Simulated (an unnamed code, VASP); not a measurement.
# Two plane-wave programs on Co

File INCAR:

```
PREC = Accurate
ENCUT = 520
EDIFF = 1E-7
ISMEAR = -1
SIGMA = 0.05
LREAL = False
LASPH = True
NELM = 150
ALGO = Normal
ISIF = 2
LWAVE = False
LCHARG = False
ISPIN = 2
MAGMOM = 2.5 2.5 2.5 2.5 2.5 2.5
LORBIT = 11
LMAXMIX = 4
GGA = PS
NBANDS = 40
```

Contents of KPOINTS:

```
regular mesh
0
Gamma
  6 6 6
```

Contents of POSCAR:

```
Co
1.0
    4.5500510000      0.0000000000      0.0000000000
    2.2750255000      3.9404597545      0.0000000000
    2.2750255000      1.3134865848      3.7151010845
Co
6
Direct
    0.2500000000      0.2500000000      0.2500000000
    0.0000000000      0.0000000000      0.0000000000
    0.6250000000      0.6250000000      0.1250000000
    0.6250000000      0.1250000000      0.6250000000
    0.1250000000      0.6250000000      0.6250000000
    0.6250000000      0.6250000000      0.6250000000
```

Input for the unnamed code:

```yaml
crystal:
  lattice:
    a: 4.550051
    b: 4.550051
    c: 4.550051
    alpha: 60.0
    beta: 60.0
    gamma: 60.0
  atoms:
    - { symbol: Co, position: [0.25, 0.25, 0.25] }
    - { symbol: Co, position: [0.0, 0.0, 0.0] }
    - { symbol: Co, position: [0.625, 0.625, 0.125] }
    - { symbol: Co, position: [0.625, 0.125, 0.625] }
    - { symbol: Co, position: [0.125, 0.625, 0.625] }
    - { symbol: Co, position: [0.625, 0.625, 0.625] }
kpoints:
  mp_grid:
    grid: [6, 6, 6]
hamiltonian:
  xc: pbesol
  pseudopotentials:
    kind: paw
magnetization:
  spin_polarized: true
  per_species:
    Co: 2.5
scf:
  occupations:
    method: fermi_dirac
    width: 0.05
output:
  stress: true
```

Alike in both runs: task single point; functional PBEsol; k mesh 6 × 6 × 6; occupations fermi-dirac, width 0.05 eV; collinear spin.

|  | VASP | unnamed code |
| --- | --- | --- |
| version | VASP 6.6.1 | unnamed code |
| potentials or method | VASP PAW PBE potentials, release 64 (Co), cutoff 520 eV | plane waves, PAW |
| valence electrons in the cell | 54 | 102 |

```csv
,VASP,unnamed code,unnamed code less VASP
pressure (GPa),-3.6,-2.4,+1.14
net moment per atom (μB),1.67,1.69,+0.028
size of the moment on the site where the two differ most (μB),1.65,1.73,+0.083
```

VASP's potentials were made for PBE, not for PBEsol. Site moments also hang on the region over which each program counts them. VASP's potentials hold 54 valence electrons a cell and the unnamed code's 102, so a difference there can come from the potentials and not from the codes.
